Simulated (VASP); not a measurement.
Here is a VASP 6.6.1 calculation.

Contents of INCAR:

```
SYSTEM = CoO
PREC = Accurate
ENCUT = 600
EDIFF = 1E-6
ISMEAR = 0
SIGMA = 0.02
LREAL = .FALSE.
LASPH = .TRUE.
NELM = 200
ALGO = Normal
ISIF = 2
LWAVE = .FALSE.
LCHARG = .FALSE.
ISPIN = 2
MAGMOM = 2.88 0.24
LORBIT = 11
LMAXMIX = 4
LDAU = .TRUE.
LDAUTYPE = 2
LDAUL = 2 -1
LDAUU = 3.32 0
LDAUJ = 0 0
LDAUPRINT = 1
GGA = PE
NBANDS = 18
GGA_COMPAT = .FALSE.
```

File KPOINTS:

```
regular mesh
0
G
  12 12 12
  0 0 0
```

Contents of POSCAR:

```
CoO
1.0
    1.5368339247      0.8872914801      2.4730587386
   -1.5368339247      0.8872914801      2.4730587386
    0.0000000000     -1.7745829602      2.4730587386
Co O
1 1
Direct
    0.0000000000      0.0000000000      0.0000000000
    0.5000000000      0.5000000000      0.5000000000
```

Potentials or basis: VASP PAW PBE potentials, release 64 (Co, O).

The run is started by

```console
$ cat potpaw_PBE.64/Co/POTCAR potpaw_PBE.64/O/POTCAR > POTCAR
$ mpirun -np 1 vasp_std > vasp.out
```

**Question.** Predict the pressure.

**Answer.** -7.6 GPa.

**Question.** Predict the band gap on the k mesh.

**Answer.** Zero (filled and empty bands overlap).

**Question.** What does it give for the net moment?

**Answer.** 3.00 μB per cell.

**Question.** What does it give for the site moments?

**Answer.** Co +2.73; O +0.25 μB.

Eigenvalues of the final occupation matrices:
```csv
site,spin,trace,eigenvalues
site 1 d,1,4.91,0.97 0.97 0.97 1.01 1.01
site 1 d,2,2.22,0.12 0.12 0.51 0.51 0.96
```

Caveat: the cell stands under tension; a cell with one magnetic atom can't hold antiferromagnetic order, which such compounds often take. The state reached can hang on the start; a lower one may exist.

The PBE+U single point behind this (2 atoms in its input) took 2.6 min on one MPI rank of virtual AMD Turin. The host was shared with other jobs, which can slow a run.
